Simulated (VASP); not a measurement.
# CaF2 (Fm-3m) in VASP: single point with PBE

Aim: the single point of CaF2 with PBE.

Program: VASP 6.6.1. These are calculated values, not measurements. Logs are shortened: lines on timing, memory, paths and dates and some standing lists are left out, and cuts for length are marked.

### 1 The cell of the first run

Symmetry: Fm-3m, No. 225, cubic system. Conventional cell: a = 5.511 Å, b = 5.511 Å, c = 5.511 Å, α = 90.00°, β = 90.00°, γ = 90.00°. Within 3.2 Å of Ca (site symmetry m-3m) lie 8 F at 2.39 Å. Within 3.2 Å of F (site symmetry -43m) lie 4 Ca at 2.39 Å and 6 F at 2.76 Å.

### 2 Single point, PBE

The input, INCAR:

```
ALGO = Normal
EDIFF = 1E-6
ENCUT = 600
GGA = PE
GGA_COMPAT = F
ISIF = 2
ISMEAR = 0
LASPH = T
LCHARG = T
LELF = T
LREAL = F
LVHAR = T
LWAVE = F
NBANDS = 19
NELM = 120
PREC = Accurate
SIGMA = 0.02
```

The input, KPOINTS:

```
k-points
0
Gamma
  8 8 8
```

The input, POSCAR:

```
CaF2
1.0
    0.0000000000      2.7555141535      2.7555141535
    2.7555141535      0.0000000000      2.7555141535
    2.7555141535      2.7555141535      0.0000000000
Ca F
1 2
Direct
    0.0000000000      0.0000000000      0.0000000000
    0.2500000000      0.2500000000      0.2500000000
    0.7500000000      0.7500000000      0.7500000000
```

Potentials or basis: VASP PAW PBE potentials, release 64 (Ca_sv, F).

The run is started by

```
$ cat potpaw_PBE.64/Ca_sv/POTCAR potpaw_PBE.64/F/POTCAR > POTCAR
$ mpirun -np 1 vasp_std > vasp.out
```

OUTCAR:

```text
EDIFF = 1E-6
   ENCUT = 600
   GGA = PE
   ISIF = 2
   ISMEAR = 0
   LASPH = T
   LREAL = F
   NELM = 120
   PREC = Accurate

 ion  position               nearest neighbor table
   1  0.000  0.000  0.000-   3 2.39   3 2.39   3 2.39   2 2.39   3 2.39   2 2.39   2 2.39   2 2.39

   2  0.250  0.250  0.250-   1 2.39   1 2.39   1 2.39   1 2.39
   3  0.750  0.750  0.750-   1 2.39   1 2.39   1 2.39   1 2.39

  LATTYP: Found a face centered cubic cell.
 ALAT       =     5.5110283070

  Lattice vectors:

 A1 = (   0.0000000000,   2.7555141535,   2.7555141535)
 A2 = (   2.7555141535,   0.0000000000,   2.7555141535)
 A3 = (   2.7555141535,   2.7555141535,   0.0000000000)

Analysis of symmetry for initial positions (statically):
=====================================================================
 Subroutine PRICEL returns:
 Original cell was already a primitive cell.

 Routine SETGRP: Setting up the symmetry group for a
 face centered cubic supercell.

 Subroutine GETGRP returns: Found 48 space group operations
 (whereof 48 operations were pure point group operations)
 out of a pool of 48 trial point group operations.

The static configuration has the point symmetry O_h .

Analysis of symmetry for dynamics (positions and initial velocities):
=====================================================================
 Subroutine PRICEL returns:
 Original cell was already a primitive cell.

 Routine SETGRP: Setting up the symmetry group for a
 face centered cubic supercell.

 Subroutine GETGRP returns: Found 48 space group operations
 (whereof 48 operations were pure point group operations)
 out of a pool of 48 trial point group operations.

The dynamic configuration has the point symmetry O_h .

 Subroutine INISYM returns: Found 48 space group operations
 (whereof 48 operations are pure point group operations),
 and found     1 'primitive' translations

----------------------------------------------------------------------------------------

                                     Primitive cell

  volume of cell :      41.8445

  direct lattice vectors                    reciprocal lattice vectors
     0.000000000  2.755514154  2.755514154    -0.181454339  0.181454339  0.181454339
     2.755514154  0.000000000  2.755514154     0.181454339 -0.181454339  0.181454339
     2.755514154  2.755514154  0.000000000     0.181454339  0.181454339 -0.181454339

[... 83 lines left out ...]
   ENCUT  =  600.0 eV  44.10 Ry    6.64 a.u.   7.78  7.78  7.78*2*pi/ulx,y,z
   NELM   =    120;   NELMIN=  2; NELMDL= -5     # of ELM steps
   EDIFF  = 0.1E-05   stopping-criterion for ELM
   LREAL  =      F    real-space projection
   EDIFFG = 0.1E-04   stopping-criterion for IOM
   NSW    =      0    number of steps for IOM
   IBRION =     -1    ionic relax: 0-MD 1-quasi-New 2-CG
   NFREE  =      0    steps in history (QN), initial steepest desc. (CG)
   ISIF   =      2    stress and relaxation
   ISYM   =      2    0-nonsym 1-usesym 2-fastsym
   POTIM  = 0.5000    time-step for ionic-motion
   TEBEG  =    0.0;   TEEND  =   0.0 temperature during run
   PSTRESS=    0.0 pullay stress
   NELECT =      24.0000    total number of electrons
   NUPDOWN=      -1.0000    fix difference up-down
   EMIN   =  10.00;   EMAX   =-10.00  energy-range for DOS
   EFERMI =   0.00;   METHOD = LEGACY
   ISMEAR =     0;   SIGMA  =   0.02  broadening in eV -4-tet -1-fermi 0-gaus
   EFERMI_NEDOS =   21; number of points for ismear=-14 and -15
   IALGO  =     38    algorithm
   IMIX   =      4    mixing-type and parameters
     AMIX     =   0.40;   BMIX     =  1.00
     AMIX_MAG =   1.60;   BMIX_MAG =  1.00
  volume/ion in A,a.u.               =      13.95        94.13
  Fermi-wavevector in a.u.,A,eV,Ry     =   1.360189  2.570385 25.172332  1.850114
  Thomas-Fermi vector in A             =   2.486873
   LORBIT       =      0    0 simple, 1 ext, 2 COOP (PROOUT), +10 PAW based schemes
   GGA     = PE    functional components
   LHFCALC =     F    Hartree Fock is set to
   AEXX    =    0.0000 exact exchange contribution
   IVDW    =     0    specifies the selected vdW correction
   LEPSILON=     F    determine dielectric tensor
   LRPA    =     F    only Hartree local field effects (RPA)
 non-spin polarized calculation
 Gauss-broadening in eV      SIGMA  =   0.02
  energy-cutoff  :      600.00
  volume of cell :       41.84
 maximum number of plane-waves:      1411
   NGX = 15   NGY = 15   NGZ = 15

 number of electron      24.0000003 magnetization

 Free energy of the ion-electron system (eV)
  ---------------------------------------------------
  ext. energy  EPLUGINS =         0.00000000
  ---------------------------------------------------
  free energy    TOTEN  =       -17.34474713 eV

  energy without entropy =      -17.34474713  energy(sigma->0) =      -17.34474713

 E-fermi :  -0.8895     XC(G=0):  -9.4990

 val. band max:       -1.1124333399   @ k =   0.5000   0.5000   0.0000
 cond. band min:       6.0103420098   @ k =   0.0000   0.0000   0.0000
 fundamental gap:      7.1227753498
 Fermi energy:        -0.8895320864

 k-point     1 :       0.0000    0.0000    0.0000
  band No.  band energies     occupation
      1     -37.2667      2.00000
      2     -20.9822      2.00000
      3     -20.2511      2.00000
      4     -18.2056      2.00000
      5     -18.2056      2.00000
      6     -18.2056      2.00000
[... 505 lines left out ...]
      6     -17.8155      2.00000
[... 11 lines left out ...]
     18      11.2170      0.00000
     19      12.7619      0.00000

 [... further k-points ...]

------------------------ aborting loop because EDIFF is reached ----------------------------------------

  FORCE on cell =-STRESS in cart. coord.  units (eV):
  Direction    XX          YY          ZZ          XY          YZ          ZX
  --------------------------------------------------------------------------------------
  -------------------------------------------------------------------------------------
  Total        0.0472880      0.0472880      0.0472880      0.0000000     -0.0000000      0.0000000
  in kB        1.8106047      1.8106047      1.8106047      0.0000000     -0.0000000      0.0000000
  external PRESSURE =       1.8106047 kB  Pullay stress =       0.0000000 kB

 VOLUME and BASIS-vectors are now :
 -----------------------------------------------------------------------------
  energy-cutoff  :      600.00
  volume of cell :       41.84
      direct lattice vectors                 reciprocal lattice vectors
     0.000000000  2.755514154  2.755514154    -0.181454339  0.181454339  0.181454339
     2.755514154  0.000000000  2.755514154     0.181454339 -0.181454339  0.181454339
     2.755514154  2.755514154  0.000000000     0.181454339  0.181454339 -0.181454339

 POSITION                                       TOTAL-FORCE (eV/Angst)
 -----------------------------------------------------------------------------------
      0.00000      0.00000      0.00000         0.000000     -0.000000     -0.000000
      1.37776      1.37776      1.37776        -0.000000     -0.000000     -0.000000
      4.13327      4.13327      4.13327         0.000000      0.000000      0.000000
 -----------------------------------------------------------------------------------
    total drift:                                0.000000     -0.000000      0.000000

  FREE ENERGIE OF THE ION-ELECTRON SYSTEM (eV)
  ---------------------------------------------------
  free  energy   TOTEN  =       -17.3447471296 eV

  energy  without entropy=      -17.3447471296  energy(sigma->0) =      -17.34474713
```

OSZICAR:

```text
N       E                     dE             d eps       ncg     rms          rms(c)
DAV:   1     0.230632933793E+03    0.23063E+03   -0.14779E+04  1102   0.143E+03
DAV:   2    -0.668769355864E+01   -0.23732E+03   -0.22964E+03  1316   0.364E+02
DAV:   3    -0.182491864776E+02   -0.11561E+02   -0.11512E+02  1243   0.852E+01
DAV:   4    -0.186487861114E+02   -0.39960E+00   -0.39877E+00  1720   0.122E+01
DAV:   5    -0.186515681298E+02   -0.27820E-02   -0.27818E-02  1261   0.119E+00    0.802E+00
DAV:   6    -0.173228409441E+02    0.13287E+01   -0.56062E+00  1189   0.161E+01    0.304E+00
DAV:   7    -0.173217110847E+02    0.11299E-02   -0.11857E-01  1278   0.343E+00    0.174E+00
DAV:   8    -0.173415246199E+02   -0.19814E-01   -0.42787E-02  1197   0.224E+00    0.233E-01
DAV:   9    -0.173438283124E+02   -0.23037E-02   -0.80277E-03  1329   0.656E-01    0.134E-01
DAV:  10    -0.173447364123E+02   -0.90810E-03   -0.20296E-03  1160   0.361E-01    0.257E-02
DAV:  11    -0.173447465363E+02   -0.10124E-04   -0.15705E-04  1269   0.103E-01    0.154E-02
DAV:  12    -0.173447469235E+02   -0.38721E-06   -0.21476E-05  1322   0.465E-02    0.268E-03
DAV:  13    -0.173447471296E+02   -0.20617E-06   -0.43847E-06  1254   0.179E-02
   1 F= -.17344747E+02 E0= -.17344747E+02  d E =-.750822E-58
```

Run time: 20 s. Hardware: 1 thread of AMD EPYC 7R43 (Zen 3), shared host; peak memory 0.15 GiB.

Results:

```yaml
Free_energy: -17.3447 eV
Pressure: 0.2 GPa
Band_gap_on_the_k_mesh: 7.12 eV (least direct gap 7.37 eV)
```
